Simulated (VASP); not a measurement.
Here is a VASP 6.6.1 calculation.

Contents of INCAR:

```
PREC     = Accurate       # precision mode
ENCUT    = 600            # plane-wave cutoff, eV
EDIFF    = 1E-6           # SCF threshold, eV
ISMEAR   = 0              # smearing method
SIGMA    = 0.01           # smearing width, eV
LREAL    = F              # projectors in reciprocal space
LASPH    = T              # aspherical terms in the spheres
NELM     = 120            # most SCF steps
ALGO     = Normal         # electronic algorithm
ISIF     = 2              # what is computed and relaxed
LWAVE    = F              # write WAVECAR
LCHARG   = F              # write CHGCAR
GGA      = PE             # functional
NBANDS   = 21             # bands
GGA_COMPAT= F
```

File KPOINTS:

```
regular mesh
0
Gamma
  6 6 6
```

The input POSCAR:

```
AlGaN2
1.0
    1.5677238933      0.9051258118      5.1201613624
   -1.5677238933      0.9051258118      5.1201613624
    0.0000000000     -1.8102516236      5.1201613624
Al Ga N
1 1 2
Direct
    1.0002576468      0.0002576468      0.0002576468
    0.4997971946      0.4997971946      0.4997971946
    0.3723428200      0.3723428200      0.3723428200
    0.8776023385      0.8776023385      0.8776023385
```

Potentials or basis: VASP PAW PBE potentials, release 64 (Al, Ga_d, N).

The run is started by

```sh
$ cat potpaw_PBE.64/Al/POTCAR potpaw_PBE.64/Ga_d/POTCAR potpaw_PBE.64/N/POTCAR > POTCAR
$ mpirun -np 1 vasp_std > vasp.out
```

(1) Predict the pressure.

(2) Predict the band gap on the k mesh.

(3) Estimate the largest force.

## Answers

(1) 5.2 GPa.

(2) 2.72 eV, direct.

(3) 0.094 eV/Å.

The PBE single point behind this (4 atoms in its input) took 67 s (wall time) on one MPI rank of Intel Xeon Platinum 8375C (Ice Lake). The host was shared with other jobs, which can slow a run.
